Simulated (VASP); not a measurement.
**OsIF: single point with PBE**

The system is OsIF, a slab with vacuum.

```
Os F I
1.0
     3.67028    0.00000    0.00000
    -1.83514    3.17856    0.00000
     0.00000    0.00000   29.95423
Os F I
1 1 1
Direct
  0.33333 0.66667 0.29962
  0.66667 0.33333 0.34597
  0.66667 0.33333 0.25578
```

```yaml
Program: VASP 6.6.1
Task: single point
Functional: PBE
Potentials_or_basis: VASP PAW PBE potentials, release 64 (Os, F, I)
Cutoff: 520 eV
k_mesh: 12 × 12 × 1
Occupations: gaussian, width 0.01 eV
Spin: no spin polarisation
Dipole_correction: yes
Further_INCAR_settings: ALGO = Normal; EDIFF = 1e-07; NBANDS = 18
```

```json
{
 "Largest force": "0.303 eV/Å",
 "Band gap on the k mesh": "0.78 eV, indirect (least direct gap 0.90 eV)"
}
```

Forces in eV/Å, atoms in the order of the input:
```
Os   0.000  0.000  0.093
F    0.000  0.000  0.209
I    0.000  0.000 -0.303
```

Levels at points of the mesh, in eV from the valence-band top:
```csv
k point,band 7,band 8,band 9,band 10,band 11,band 12,band 13,band 14,band 15,band 16
"(0.00, 0.00, 0.00)",-3.46,-2.50,-0.66,-0.55,-0.55,1.98,2.06,2.06,3.32,3.88
"(0.50, 0.00, 0.00)",-3.54,-2.60,-1.56,-0.23,-0.12,0.78,1.86,2.95,5.25,6.43
```

Wall time 6.4 min on 1 thread of AMD EPYC 7R43 64-Core Processor (Zen 3), on a shared host, peak memory 0.47 GiB.

Caveat: spin-orbit coupling is left out, which moves the levels of the heavy elements.
